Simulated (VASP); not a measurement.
# AlN (I-4m2) in VASP: G0W0 quasiparticle levels with PBE

Aim: the G0W0 quasiparticle levels of AlN with PBE.

Program: VASP 6.6.1. These are calculated values, not measurements. Logs are shortened: lines on timing, memory, paths and dates and some standing lists are left out, and cuts for length are marked.

## Step 1: The cell of the first run

It takes space group I-4m2 (No. 119, tetragonal). Conventional cell: a = 3.090 Å, b = 3.090 Å, c = 4.195 Å, α = 90.00°, β = 90.00°, γ = 90.00°. Within 2.5 Å of Al (site symmetry -4m2) lie 4 N at 1.87 Å. Within 2.5 Å of N (site symmetry -4m2) lie 4 Al at 1.87 Å.

## Step 2: G0W0 quasiparticle levels, PBE

File POSCAR:

```
AlN
1.0
    0.0000000000      2.1848764125      2.0974813560
    2.1848764125      0.0000000000      2.0974813560
    2.1848764125      2.1848764125      0.0000000000
Al N
1 1
Direct
    0.0000000000      0.0000000000      0.0000000000
    0.2500000000      0.2500000000      0.2500000000
```

File INCAR.step1:

```
PREC = Accurate
ENCUT = 500
EDIFF = 1E-8
ISMEAR = 0
SIGMA = 0.01
LREAL = False
LASPH = True
NELM = 100
ALGO = Normal
LWAVE = True
LCHARG = False
GGA = PE
```

File INCAR.step2:

```
PREC = Accurate
ENCUT = 500
EDIFF = 1E-8
ISMEAR = 0
SIGMA = 0.01
LREAL = False
LASPH = True
NELM = 1
ALGO = Exact
LWAVE = True
LCHARG = False
GGA = PE
NBANDS = 87
LOPTICS = True
ISTART = 1
```

File INCAR.step3:

```
PREC = Accurate
ENCUT = 500
EDIFF = 1E-8
ISMEAR = 0
SIGMA = 0.01
LREAL = False
LASPH = True
ALGO = EVGW0
LWAVE = False
LCHARG = False
GGA = PE
NELMGW = 1
NBANDS = 87
ENCUTGW = 150.0
NOMEGA = 96
PRECFOCK = Fast
ISTART = 1
NBANDSGW = 12
OMEGAMAX = 20
```

File KPOINTS:

```
Automatic mesh
0
Gamma
  6 6 6
```

Potentials or basis: VASP PAW PBE potentials, release 64 (Al_GW, N_GW).

The run is started by

```sh
$ cat potpaw_PBE.64/Al_GW/POTCAR potpaw_PBE.64/N_GW/POTCAR > POTCAR
$ cp INCAR.step1 INCAR
$ mpirun -np 1 vasp_std > vasp.out
$ cp INCAR.step2 INCAR
$ mpirun -np 1 vasp_std > vasp.out
$ cp INCAR.step3 INCAR
$ mpirun -np 1 vasp_std > vasp.out
```

OUTCAR:

```text
PREC = Accurate
   ENCUT = 500
   EDIFF = 1E-8
   ISMEAR = 0
   LREAL = False
   LASPH = True
   GGA = PE
   NELMGW = 1
   ENCUTGW = 150.0
   PRECFOCK = Fast
   ISTART = 1

 ion  position               nearest neighbor table
   1  0.000  0.000  0.000-   2 1.87   2 1.87   2 1.87   2 1.87
   2  0.250  0.250  0.250-   1 1.87   1 1.87   1 1.87   1 1.87

  LATTYP: Found a body centered tetragonal cell.
 ALAT       =     3.0898818547
 C/A-ratio  =     1.3576450199

  Lattice vectors:

 A1 = (   0.0000000000,  -2.1848764125,  -2.0974813560)
 A2 = (   0.0000000000,   2.1848764125,  -2.0974813560)
 A3 = (   2.1848764125,   0.0000000000,   2.0974813560)

Analysis of symmetry for initial positions (statically):
=====================================================================
 Subroutine PRICEL returns:
 Original cell was already a primitive cell.

 Routine SETGRP: Setting up the symmetry group for a
 body centered tetragonal supercell.

 Subroutine GETGRP returns: Found  8 space group operations
 (whereof  8 operations were pure point group operations)
 out of a pool of 16 trial point group operations.

The static configuration has the point symmetry D_2d.

Analysis of symmetry for dynamics (positions and initial velocities):
=====================================================================
 Subroutine PRICEL returns:
 Original cell was already a primitive cell.

 Routine SETGRP: Setting up the symmetry group for a
 body centered tetragonal supercell.

 Subroutine GETGRP returns: Found  8 space group operations
 (whereof  8 operations were pure point group operations)
 out of a pool of 16 trial point group operations.

The dynamic configuration has the point symmetry D_2d.

 Subroutine INISYM returns: Found  8 space group operations
 (whereof  8 operations are pure point group operations),
 and found     1 'primitive' translations

----------------------------------------------------------------------------------------

                                     Primitive cell

  volume of cell :      20.0254

  direct lattice vectors                    reciprocal lattice vectors
     0.000000000  2.184876412  2.097481356    -0.228845896  0.228845896  0.238381142
     2.184876412  0.000000000  2.097481356     0.228845896 -0.228845896  0.238381142
     2.184876412  2.184876412  0.000000000     0.228845896  0.228845896 -0.238381142

  length of vectors
     3.028714740  3.028714740  3.089881855     0.401953302  0.401953302  0.401953302

  position of ions in fractional coordinates (direct lattice)
     0.000000000  0.000000000  0.000000000
     0.250000000  0.250000000  0.250000000

  ion indices of the primitive-cell ions
   primitive index   ion index
                 1           1
                 2           2

----------------------------------------------------------------------------------------

 KPOINTS: Automatic mesh

Automatic generation of k-mesh.
 Grid dimensions read from file:
 generate k-points for:    6    6    6

 Generating k-lattice:

  Cartesian coordinates                     Fractional coordinates (reciprocal lattice)
    -0.038140983  0.038140983  0.039730190     0.166666667  0.000000000  0.000000000
     0.038140983 -0.038140983  0.039730190     0.000000000  0.166666667  0.000000000
     0.038140983  0.038140983 -0.039730190     0.000000000  0.000000000  0.166666667

  Length of vectors
     0.066992217  0.066992217  0.066992217

  Shift w.r.t. Gamma in fractional coordinates (k-lattice)
     0.000000000  0.000000000  0.000000000

 Subroutine IBZKPT returns following result:
 ===========================================

 Found     30 irreducible k-points:

 Following reciprocal coordinates:
            Coordinates               Weight
  0.000000  0.000000  0.000000      1.000000
  0.166667  0.000000  0.000000      8.000000
  0.333333  0.000000  0.000000      8.000000
  0.500000  0.000000  0.000000      4.000000
  0.166667  0.166667  0.000000      2.000000
  0.333333  0.166667  0.000000      8.000000
[... 16 lines left out ...]
  0.333333  0.000000  0.333333      4.000000
  0.500000  0.000000  0.333333     16.000000
 [... further k-points ...]
   k-points           NKPTS =     30   k-points in BZ     NKDIM =    216   number of bands    NBANDS=     87
   number of dos      NEDOS =    301   number of ions     NIONS =      2
   total plane-waves  NPLWV =  13824
   dimension x,y,z NGX =    24 NGY =   24 NGZ =   24
   dimension x,y,z NGXF=    48 NGYF=   48 NGZF=   48
   ions per type =               1   1
   NGX,Y,Z   is equivalent  to a cutoff of  13.17, 13.17, 12.91 a.u.
   NGXF,Y,Z  is equivalent  to a cutoff of  26.35, 26.35, 25.83 a.u.
 SYSTEM =  unknown system
   PREC   = accura    normal or accurate (medium, high low for compatibility)
   ISTART =      1    job   : 0-new  1-cont  2-samecut
   ICHARG =      0    charge: 1-file 2-atom 10-const
   ISPIN  =      1    spin polarized calculation?
   LNONCOLLINEAR =      F non collinear calculations
   LSORBIT =      F    spin-orbit coupling
   LASPH  =      T    aspherical Exc in radial PAW
   ENCUT  =  500.0 eV  36.75 Ry    6.06 a.u.   5.52  5.52  5.63*2*pi/ulx,y,z
   NELM   =     60;   NELMIN=  2; NELMDL=  0     # of ELM steps
   EDIFF  = 0.1E-07   stopping-criterion for ELM
   LREAL  =      F    real-space projection
   EDIFFG = 0.1E-06   stopping-criterion for IOM
   NSW    =      0    number of steps for IOM
   IBRION =     -1    ionic relax: 0-MD 1-quasi-New 2-CG
   NFREE  =      0    steps in history (QN), initial steepest desc. (CG)
   ISIF   =      0    stress and relaxation
   ISYM   =      3    0-nonsym 1-usesym 2-fastsym
   POTIM  = 0.5000    time-step for ionic-motion
   TEBEG  =    0.0;   TEEND  =   0.0 temperature during run
   PSTRESS=    0.0 pullay stress
   NELECT =       8.0000    total number of electrons
   NUPDOWN=      -1.0000    fix difference up-down
   EMIN   =  10.00;   EMAX   =-10.00  energy-range for DOS
   EFERMI =   0.00;   METHOD = LEGACY
   ISMEAR =     0;   SIGMA  =   0.01  broadening in eV -4-tet -1-fermi 0-gaus
   EFERMI_NEDOS =   21; number of points for ismear=-14 and -15
   IALGO  =     38    algorithm
   IMIX   =      4    mixing-type and parameters
     AMIX     =   0.40;   BMIX     =  1.00
     AMIX_MAG =   1.60;   BMIX_MAG =  1.00
  volume/ion in A,a.u.               =      10.01        67.57
  Fermi-wavevector in a.u.,A,eV,Ry     =   1.205714  2.278469 19.779410  1.453746
  Thomas-Fermi vector in A             =   2.341402
   LORBIT       =      0    0 simple, 1 ext, 2 COOP (PROOUT), +10 PAW based schemes
   GGA     = PE    functional components
   LHFCALC =     T    Hartree Fock is set to
   PRECFOCK=fast      Normal, Fast or Accurate (Low or Medium for compatibility)
   ENCUT4O =  -1.0   cutoff for four orbital integrals eV
   NKREDX  =     1    reduce k-point grid by
   NKREDY  =     1    reduce k-point grid by
   NKREDZ  =     1    reduce k-point grid by
   AEXX    =    1.0000 exact exchange contribution
   HFSCREEN=    0.0000 screening length (either q_TF or 0.3 A-1)
   HFSCREENC=   0.0000 screening length for correlation (either q_TF or 0.3 A-1)
   ENCUTFOCK=  -1.0 apply spherical cutoff to Coloumb kernel
   IVDW    =     0    specifies the selected vdW correction
   LEPSILON=     F    determine dielectric tensor
   LRPA    =     F    only Hartree local field effects (RPA)
   LRPAFORCE           =     F    calculate RPA forces
   ENCUTGW             = 150.0    cutoff for response function in eV
   ENCUTGWSOFT         = 120.0    soft cutoff for Coulomb kernel in GW response function in eV
   ENCUTLF             =  -1.0    cutoff for local field effects
   NELMGW              =     1    number of iterations in solving QP/BSE equation
   NELMHF              =     1    number of iterations in the inner HF iteration
   NKREDLFX            =     1    NKREDLFY  =   1   NKREDLFZ  =   1
 non-spin polarized calculation
 Gauss-broadening in eV      SIGMA  =   0.01
  energy-cutoff  :      500.00
  volume of cell :       20.03
 maximum number of plane-waves:       531
 NGX is ok and might be reduce to    24
   NGX = 11   NGY = 11   NGZ = 11
 maximum number of plane-waves:        92
 NGX is ok and might be reduce to    14

 QP shifts <psi_nk| G(iteration)W_0 |psi_nk>: iteration 1
 for sc-GW calculations column KS-energies equals QP-energies in previous step
 and V_xc(KS)=  KS-energies - (<T + V_ion + V_H > + <T+V_H+V_ion>^1  + <V_x>^1)

 k-point   1 :       0.0000    0.0000    0.0000
  band No.  KS-energies  QP-energies   sigma(KS)   V_xc(KS)     V^pw_x(r,r')   Z            occupation Imag(sigma)

      1      -9.9293     -11.4416     -16.8869     -14.8267     -24.8801       0.7341       2.0000       1.2150
      2       5.2425       4.3531     -17.9985     -16.8595     -20.9464       0.7808       2.0000       0.0347
      3       5.2425       4.3531     -17.9985     -16.8595     -20.9464       0.7808       2.0000       0.0347
      4       5.4009       4.5249     -17.9885     -16.8640     -20.9336       0.7791       2.0000       0.0345
      5       9.8324      10.5864     -11.7244     -12.6528      -7.8968       0.8121       0.0000      -0.0486
      6      18.2148      19.2042      -9.1366     -10.3688      -4.0726       0.8029       0.0000      -0.0891
      7      18.2580      19.2528      -9.2019     -10.4377      -4.1419       0.8050       0.0000      -0.0886
      8      18.2580      19.2528      -9.2019     -10.4377      -4.1419       0.8050       0.0000      -0.0886
      9      22.6190      23.6178      -9.3320     -10.5932      -3.8598       0.7919       0.0000      -0.2053
     10      23.8197      24.8036      -9.2479     -10.4859      -3.6211       0.7947       0.0000      -0.2665
     11      24.2578      24.7508      -9.0343      -9.6709      -2.6159       0.7745       0.0000      -0.5919
     12      24.2578      24.7508      -9.0343      -9.6709      -2.6159       0.7745       0.0000      -0.5919

 k-point   2 :       0.1667    0.0000    0.0000
  band No.  KS-energies  QP-energies   sigma(KS)   V_xc(KS)     V^pw_x(r,r')   Z            occupation Imag(sigma)

      1      -9.5121     -10.9855     -17.0524     -15.0325     -24.9819       0.7294       2.0000       1.1495
      2       3.4198       2.3646     -16.6697     -15.2996     -19.8056       0.7701       2.0000       0.0459
      3       5.0759       4.1649     -17.9021     -16.7332     -20.8833       0.7794       2.0000       0.0357
      4       5.2450       4.3484     -17.9296     -16.7794     -20.8982       0.7795       2.0000       0.0354
      5      11.2438      12.1039     -12.2917     -13.3638      -8.3145       0.8022       0.0000      -0.0524
      6      17.2585      18.2402      -9.7588     -10.9882      -4.7176       0.7985       0.0000      -0.0929
      7      18.2267      19.1816      -9.2211     -10.4112      -4.0699       0.8024       0.0000      -0.1096
      8      18.5698      19.5655      -9.2919     -10.5349      -4.1157       0.8011       0.0000      -0.1085
      9      21.1786      22.0431      -9.0742     -10.1592      -3.6534       0.7968       0.0000      -0.1923
     10      21.6354      22.4291      -8.9068      -9.9064      -3.3634       0.7941       0.0000      -0.2415
     11      23.5511      24.0588      -8.6402      -9.2819      -2.5089       0.7913       0.0000      -0.5182
     12      27.8069      28.6112      -9.5432     -10.5486      -2.9002       0.8000       0.0000      -0.8543
[... 324 lines left out ...]
      1      -8.0516      -9.4609     -17.8967     -15.9551     -25.5694       0.7258       2.0000       0.9465
      2       1.2496       0.0495     -15.9523     -14.3463     -19.6796       0.7472       2.0000       0.0757
      3       3.9497       2.8862     -17.1180     -15.7405     -20.2810       0.7721       2.0000       0.0420
      4       3.9801       2.9225     -17.0930     -15.7205     -20.2825       0.7706       2.0000       0.0433
      5      10.1768      10.7580      -9.4862     -10.1946      -5.4854       0.8204       0.0000      -0.0513
      6      15.1054      15.9020      -8.8553      -9.8193      -4.3599       0.8264       0.0000      -0.0569
      7      17.8367      19.0553     -12.2964     -13.8800      -6.7522       0.7695       0.0000      -0.1434
      8      20.1255      21.1558     -10.4328     -11.7714      -4.4686       0.7697       0.0000      -0.2281
      9      21.2132      22.3108     -10.7168     -12.1500      -4.6359       0.7658       0.0000      -0.2567
     10      26.7447      27.7106      -9.3323     -10.5427      -3.2019       0.7980       0.0000      -0.4893
     11      30.1439      31.1925     -10.4029     -11.7408      -3.4102       0.7838       0.0000      -1.0155
     12      30.3886      31.4853      -9.4769     -10.8134      -2.9677       0.8206       0.0000      -0.9531

 k-point  24 :       0.5000    0.0000    0.3333
  band No.  KS-energies  QP-energies   sigma(KS)   V_xc(KS)     V^pw_x(r,r')   Z            occupation Imag(sigma)

      1      -7.3448      -8.7337     -18.4979     -16.6133     -26.1008       0.7370       2.0000       0.8769
      2       0.5503      -0.6974     -15.3849     -13.6920     -19.2664       0.7370       2.0000       0.0930
      3       2.7241       1.5590     -16.0216     -14.5000     -19.3013       0.7657       2.0000       0.0522
      4       3.8719       2.8024     -17.0671     -15.6805     -20.2581       0.7713       2.0000       0.0431
      5      10.1259      10.7118      -9.6178     -10.3323      -5.6745       0.8201       0.0000      -0.0507
      6      15.3727      16.2661      -9.7582     -10.8533      -5.1896       0.8158       0.0000      -0.0618
      7      18.4235      19.7068     -12.3736     -14.0462      -6.7066       0.7673       0.0000      -0.1531
      8      20.2067      21.2074     -10.3904     -11.6843      -4.4229       0.7734       0.0000      -0.2454
      9      21.4739      22.4960     -10.6521     -11.9970      -4.3885       0.7600       0.0000      -0.3042
     10      27.3897      28.2993      -9.3569     -10.5295      -2.8112       0.7757       0.0000      -0.5597
     11      29.8973      31.1096     -10.7243     -12.2716      -3.9158       0.7834       0.0000      -0.8678
     12      31.6422      32.8941     -10.1767     -11.7499      -3.6603       0.7957       0.0000      -0.8671

 [... further k-points ...]
```

Run time: 8.4 min. Hardware: 1 thread of Intel Xeon Platinum 8375C at 2.90GHz (Ice Lake), shared host; peak memory 0.43 GiB.

Results:

```yaml
Quasiparticle_gap: 4.45 eV
Least_direct_quasiparticle_gap: 6.06 eV
Band_gap_of_the_starting_levels_on_the_mesh: 3.11 eV
Least_direct_gap_of_the_starting_levels_on_the_mesh: 4.43 eV
```

Caveat: the k points lie up to 0.42 Å⁻¹ apart; bands, screening cutoff and mesh are small and nothing is extrapolated, so the quasiparticle values aren't converged; the structure was generated, so it needn't be the stable form of AlN.
